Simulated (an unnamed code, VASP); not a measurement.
## One calculation of Te, two programs

```
Te
1.0
    -1.50685    1.50685    4.40502
     1.50685   -1.50685    4.40502
     1.50685    1.50685   -4.40502
Te
1
Direct
  0.50000 0.50000 0.00000
```

Alike in both runs: functional PBE; k mesh 26 × 26 × 26; occupations gaussian, width 0.1 eV; no spin polarisation.

The unnamed code relaxed the structure, and its values are those at the end. VASP's run is a single point on that final structure, the one shown.

|  | VASP | unnamed code |
| --- | --- | --- |
| version | VASP 6.6.1 | unnamed code |
| potentials or method | VASP PAW PBE potentials, release 64 (Te) | scalar-relativistic, plane waves, PAW |
| plane-wave cutoff (eV) | 520 | 420 |
| valence electrons in the cell | 6 | 16 |

|  | VASP | unnamed code | unnamed code less VASP |
| --- | --- | --- | --- |
| gap on the k mesh at the Fermi level (eV) | none | none | - |
| pressure (GPa) | 0.0 | 0.0 | +0.03 |

A gap of «none» marks a metal or a gap that the smearing closes. VASP's potentials hold 6 valence electrons a cell and the unnamed code's 16, so a difference there can come from the potentials and not from the codes.

Neither program's run includes spin-orbit coupling.
